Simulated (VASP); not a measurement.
A run of VASP 6.6.1:

The input INCAR:

```
SYSTEM = AlH2
PREC = Accurate ; ENCUT = 500
EDIFF = 1E-7 ; ISMEAR = 0
SIGMA = 0.1 ; LREAL = .FALSE.
LASPH = .TRUE. ; NELM = 120
ALGO = Normal ; ISIF = 3
LWAVE = .FALSE. ; LCHARG = .FALSE.
GGA = PE ; IBRION = 2
NSW = 100 ; EDIFFG = -0.01
GGA_COMPAT = .FALSE. ; NELMIN = 4
```

File KPOINTS:

```
Automatic mesh
0
G
  12 12 12
  0 0 0
```

The input POSCAR:

```
AlH2
1.0
    0.0000000000      2.8997599917      2.8997599917
    2.8997599917      0.0000000000      2.8997599917
    2.8997599917      2.8997599917      0.0000000000
Al H
2 4
Direct
    0.0000000000      0.0000000000      0.0000000000
    0.2500000000      0.2500000000      0.2500000000
    0.6250000000      0.6250000000      0.6250000000
    0.1250000000      0.6250000000      0.6250000000
    0.6250000000      0.6250000000      0.1250000000
    0.6250000000      0.1250000000      0.6250000000
```

Potentials or basis: VASP PAW PBE potentials, release 64 (Al, H).

The run is started by

```sh
$ cat potpaw_PBE.64/Al/POTCAR potpaw_PBE.64/H/POTCAR > POTCAR
$ mpirun -np 1 vasp_std > vasp.out
```

Hardware: 1 thread of Intel Xeon 8481C, on a shared host.

How long does it take, and how much memory?

It took 44 s on 1 thread of Intel Xeon 8481C, on a shared host, peak memory 0.17 GiB. Counts: scf iterations 13, k points 72, ion steps 1.
